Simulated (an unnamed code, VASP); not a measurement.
Sn: VASP beside the unnamed code

```
CELL_PARAMETERS angstrom
-1.84712 1.75417 1.93348
1.84712 -1.75417 1.93348
1.84712 1.75417 -1.93348
ATOMIC_POSITIONS crystal
Sn 0.00000 0.00000 0.00000
```

Alike in both runs: task single point; functional PBEsol; dispersion D3(BJ); k mesh 26 × 26 × 26; occupations gaussian, width 0.15 eV; no spin polarisation.

|  | VASP | unnamed code |
| --- | --- | --- |
| version | VASP 6.6.1 | unnamed code |
| potentials or method | VASP PAW PBE potentials, release 64 (Sn_d) | scalar-relativistic, plane waves, PAW |
| plane-wave cutoff (eV) | 520 | 420 |
| valence electrons in the cell | 14 | 14 |

```csv
,VASP,unnamed code,unnamed code less VASP
gap on the k mesh at the Fermi level (eV),none,none,-
pressure (GPa),-0.2,-0.2,+0.02
"traceless stress, the component that is largest in VASP (GPa)",-0.41,-0.41,+0.003
```

VASP's potentials were made for PBE, not for PBEsol. A gap of «none» marks a metal or a gap that the smearing closes.

How long it took:

- unnamed code: 48 s of wall time on 1 thread of an Arm Neoverse V1, started by `dft run input.yaml --threads 1 --pin off --max-ram 2560MiB --backend cpu --events-out ev --progress --plain --runs-dir out`.

Each time is that of a single run on a host shared with other jobs, which can slow it. A run may also have computed things that aren't shown. The unnamed code was a development build. These times show the scale of the cost.
